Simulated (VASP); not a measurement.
A run of VASP 6.6.1 is set up as follows.

The input INCAR:

```
PREC = Accurate ; ENCUT = 500
EDIFF = 1E-6 ; ISMEAR = -1
SIGMA = 0.05 ; LREAL = False
LASPH = True ; NELM = 120
ALGO = Normal ; ISIF = 2
LWAVE = False ; LCHARG = False
GGA = LIBXC ; LIBXC1 = GGA_X_B88
LIBXC2 = GGA_C_PBE ; NBANDS = 32
GGA_COMPAT = False
```

KPOINTS

```
Automatic mesh
0
Gamma
  8 8 8
```

Contents of POSCAR:

```
Bi2Se3
1.0
    2.0715000000      1.1959810826      9.5453333333
   -2.0715000000      1.1959810826      9.5453333333
    0.0000000000     -2.3919621653      9.5453333333
Bi Se
2 3
Direct
    0.5992000000      0.5992000000      0.5992000000
    0.4008000000      0.4008000000      0.4008000000
    0.7883000000      0.7883000000      0.7883000000
    0.2117000000      0.2117000000      0.2117000000
    0.0000000000      0.0000000000      0.0000000000
```

Potentials or basis: VASP PAW PBE potentials, release 64 (Bi_d, Se).

Launch:

```console
$ cat potpaw_PBE.64/Bi_d/POTCAR potpaw_PBE.64/Se/POTCAR > POTCAR
$ mpirun -np 1 vasp_std > vasp.out
```

**Question.** Estimate the largest force.

**Answer.** 0.168 eV/Å.

**Question.** Predict the band gap on the k mesh.

**Answer.** 0.21 eV.

**Question.** What does it give for the pressure?

**Answer.** 2.4 GPa.

Forces on the atoms (eV/Å):
```
Bi   0.000  0.000  0.168
Bi   0.000  0.000 -0.168
Se   0.000  0.000  0.156
Se   0.000  0.000 -0.156
Se   0.000  0.000  0.000
```

Caveat: the PAW data sets were made with another functional, which shifts forces and pressure a little; spin-orbit coupling is left out, which moves the levels of the heavy elements. A k mesh can miss the band edges.

Run time: the VASP run behind this (5 atoms in its input) took 23 min of wall time on one MPI rank of Intel Xeon Platinum 8375C (Ice Lake). The host was shared with other jobs.
